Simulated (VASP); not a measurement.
Ag3TeH, 5 atoms in the cell. The structure is cubic, space group Pm-3m (No. 221). Conventional cell: a = 5.000 Å, b = 5.000 Å, c = 5.000 Å, α = 90.00°, β = 90.00°, γ = 90.00°. Within 4.6 Å of Te (site symmetry m-3m) lie 12 Ag at 3.54 Å and 8 H at 4.33 Å. H (site symmetry m-3m) has 6 Ag at 2.50 Å within 3.3 Å. Ag (site symmetry 4/mmm) has 2 H at 2.50 Å within 3.3 Å. 

- Program: VASP 6.6.1
- Task: single point
- Functional: PBE
- Potentials or basis: VASP PAW PBE potentials, release 64 (Te, H, Ag)
- Cutoff: 500 eV
- k mesh: 4 × 4 × 4
- Occupations: gaussian, width 0.05 eV
- Spin: no spin polarisation
- Dipole correction: no
- Further INCAR settings: ALGO = Normal; EDIFF = 1e-06; NBANDS = 28

Potentials or basis: VASP PAW PBE potentials, release 64 (Te, H, Ag).

The run is started by

```sh
$ cat potpaw_PBE.64/Te/POTCAR potpaw_PBE.64/H/POTCAR potpaw_PBE.64/Ag/POTCAR > POTCAR
$ mpirun -np 1 vasp_std > vasp.out
```

Hardware: 1 thread of Intel(R) Xeon(R) Processor (Emerald Rapids) (shared host).

Question: How long does it take, and how much memory?

Answer: Run time: 21 s on 1 thread of Intel(R) Xeon(R) Processor (Emerald Rapids), on a shared host, peak memory 0.22 GiB. Counts: scf iterations 13, k points 10.
